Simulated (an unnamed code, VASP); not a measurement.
# TaS2: VASP beside the unnamed code

The input INCAR:

```
  ALGO = Normal
  DIPOL = 0.5 0.5 0.377
  EDIFF = 1E-6
  ENCUT = 400
  GGA = PS
  GGA_COMPAT = False
  IDIPOL = 3
  ISIF = 2
  ISMEAR = 0
  LASPH = True
  LCHARG = True
  LDIPOL = True
  LELF = True
  LREAL = False
  LVACPOTAV = True
  LVHAR = True
  LWAVE = False
  NBANDS = 18
  NELM = 120
  NELMDL = -8
  PREC = Accurate
  SIGMA = 0.04
```

KPOINTS

```
k-points
0
Gamma
  12 12 1
```

File POSCAR:

```
TaS2
1.0
    3.2498250806      0.0000000000      0.0000000000
   -1.6249125403      2.8144310777      0.0000000000
    0.0000000000      0.0000000000     24.9200000000
S Ta
2 1
Direct
    0.6666666667      0.3333333333      0.3134308492
    0.6666666667      0.3333333333      0.4397364698
    0.3333333333      0.6666666667      0.3767765431
```

Input for the unnamed code:

```yaml
crystal:
  lattice:
    - [3.2498250806, 0.0, 0.0]
    - [-1.6249125403, 2.8144310777, 0.0]
    - [0.0, 0.0, 24.92]
  atoms:
    - { symbol: S, position: [0.6666666667, 0.3333333333, 0.3134308492] }
    - { symbol: Ta, position: [0.3333333333, 0.6666666667, 0.3767765431] }
    - { symbol: S, position: [0.6666666667, 0.3333333333, 0.4397364698] }
basis:
  ecutwfc: 420
kpoints:
  mp_grid: { grid: [12, 12, 1] }
hamiltonian:
  xc: pbesol
scf:
  occupations: { method: gaussian, width: 0.04 }
  n_extra_bands: 7
  max_iter: 160
output:
  forces: true
  eigenvalues: true
  write_density: true
  write_potential: true
  elf: true
  volumetric_format: npy
efield:
  axis: 3
  dipole_correction: true
```

Alike in both runs: task single point; functional PBEsol; k mesh 12 × 12 × 1; occupations gaussian, width 0.04 eV; no spin polarisation.

|  | VASP | unnamed code |
| --- | --- | --- |
| version | VASP 6.6.1 | unnamed code |
| potentials or method | VASP PAW PBE potentials, release 64 (S, Ta_pv), cutoff 400 eV | scalar-relativistic, plane waves, PAW |
| valence electrons in the cell | 23 | 25 |

The unnamed code gave:

```
gap on the k mesh at the Fermi level (eV) : none
rms of the force components (eV/Å)        : 0.050
```

**Question.** Estimate VASP's values.

**Answer.** gap on the k mesh at the Fermi level (eV): none; rms of the force components (eV/Å): 0.049.

VASP's potentials were made for PBE, not for PBEsol. A gap of «none» marks a metal or a gap that the smearing closes. VASP's potentials hold 23 valence electrons a cell and the unnamed code's 25, so a difference there can come from the potentials and not from the codes. The unnamed code's warnings: xc potential rough in thin density.

Neither program's run includes spin-orbit coupling.

Cost of the runs:

- unnamed code: 11 s of wall time on 2 threads of an Arm Neoverse N1, started by `dft run input.yaml --threads 2 --pin off --max-ram 5120MiB --backend cpu --events-out ev --progress --plain --runs-dir out`.

Each run was timed once on a shared host, so it is rough. A time includes anything else that the run computed. The unnamed code was a development build.
